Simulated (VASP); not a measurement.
Crystal: ScAs4.

```
Sc As
1.0
    -3.45525    3.45525    2.14524
     3.45525   -3.45525    2.14524
     3.45525    3.45525   -2.14524
Sc As
1 4
Direct
  0.00000 0.00000 0.00000
  0.60342 0.20474 0.80816
  0.39658 0.79526 0.19184
  0.20474 0.39658 0.60133
  0.79526 0.60342 0.39867
```

The cell was generated, and may not be a known phase.

| Item | Value |
| --- | --- |
| Program | VASP 6.6.1 |
| Task | relaxation of cell and atoms |
| Functional | PBE |
| Potentials or basis | VASP PAW PBE potentials, release 64 (Sc_sv, As) |
| Cutoff | 500 eV |
| k mesh | 6 × 6 × 6 |
| Occupations | gaussian, width 0.1 eV |
| Spin | no spin polarisation |

At the start: pressure -4.7 GPa; volume 20.49 Å³/atom.

Task: How do energy, volume and symmetry change on relaxing?

Result: Over 18 steps the energy falls by 242.5 meV/atom and the volume is 20.16 Å³/atom (-1.6 %); space group I4/m (No. 87, to 0.1 Å) before and after.

The path:
```
step  energy change (eV)  largest force (eV/Å)  pressure (GPa)  volume (Å³)
   1              0.0000                0.7267           -4.69       102.45
   2             -0.2580                0.8210            1.73        93.78
   3             -0.2668                0.8270            3.42        92.06
   4             -0.5005                0.7595            4.38        91.31
   5             -0.8672                0.0961           10.44        88.49
   6             -1.0200                0.1954            7.69        91.40
   7             -1.0972                0.3049            4.88        95.27
   8             -1.0984                0.3209            4.49        95.93
   9             -1.1622                0.1854            2.51        97.47
  10             -1.1920                0.3314           -0.99       100.71
  11             -1.1965                0.2684           -0.18        99.88
  12             -1.1966                0.2625           -0.10        99.81
  13             -1.2016                0.2127           -0.03        99.86
  14             -1.2094                0.0715            0.18       100.01
  15             -1.2096                0.0505            0.23       100.04
  16             -1.2108                0.0423            0.05       100.33
  17             -1.2118                0.0251           -0.35       101.00
  18             -1.2125                0.0280           -0.10       100.79
```

Final structure:
```
Sc As
1.0
    -3.70713    3.70713    1.83347
     3.70713   -3.70713    1.83347
     3.70713    3.70713   -1.83347
Sc As
1 4
Direct
  0.00000 0.00000 0.00000
  0.64526 0.19812 0.84338
  0.35474 0.80188 0.15662
  0.19812 0.35474 0.55287
  0.80188 0.64526 0.44714
```

Caveat: an odd number of electrons without spin polarisation forces a metal; a magnetic or distorted state may lie lower.

The PBE cell relaxation behind this (5 atoms in its input) took 18 min (wall time) on one MPI rank of virtual AMD Turin. The command was `mpirun -np 1 vasp_std > vasp.out`. The host was shared, so the time is rough.
